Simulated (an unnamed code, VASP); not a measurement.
# One calculation of WC, two programs

```
CELL_PARAMETERS angstrom
2.89881 0.00000 0.00000
-1.44941 2.51045 0.00000
0.00000 0.00000 2.82730
ATOMIC_POSITIONS crystal
W 0.00000 0.00000 0.00000
C 0.66667 0.33333 0.50000
```

Alike in both runs: functional PBEsol; k mesh 18 × 18 × 16; occupations fermi-dirac, width 0.08 eV; no spin polarisation.

The unnamed code relaxed the structure, and its values are those at the end. VASP's run is a single point on that final structure, the one shown.

```csv
,VASP,unnamed code
version,VASP 6.6.1,unnamed code
potentials or method,"VASP PAW PBE potentials, release 64 (W_sv, C)","PAW with the unnamed code's default frozen-core files, scalar-relativistic"
plane-wave cutoff (eV),520,420
valence electrons in the cell,18,18
```

The unnamed code gave:

| Item | Value |
| --- | --- |
| pressure (GPa) | 0.0 |

Task: What did VASP give for the same quantities?

Result: Pressure (GPa): 1.3.

VASP's potentials were made for PBE, not for PBEsol. The functional is the same, so the differences come from potentials, cutoffs and numerics.

Spin-orbit coupling is off throughout.

How long it took:

|  | unnamed code | VASP |
| --- | --- | --- |
| wall time | 39 s | not given |
| run on | 1 thread | 1 core |
| processor | Arm Neoverse V2 | AMD EPYC 7R13 (Zen 3) |
| launch command | `dft run input.yaml --threads 1 --pin off --max-ram 3072MiB --backend cpu --events-out ev --progress --plain --runs-dir out` | `mpirun -np 1 vasp_std > vasp.out` |

Each time is that of a single run on a host shared with other jobs, which can slow it. The unnamed code's time covers its whole relaxation, of 6 steps. The unnamed code was a development build. These times show the scale of the cost.
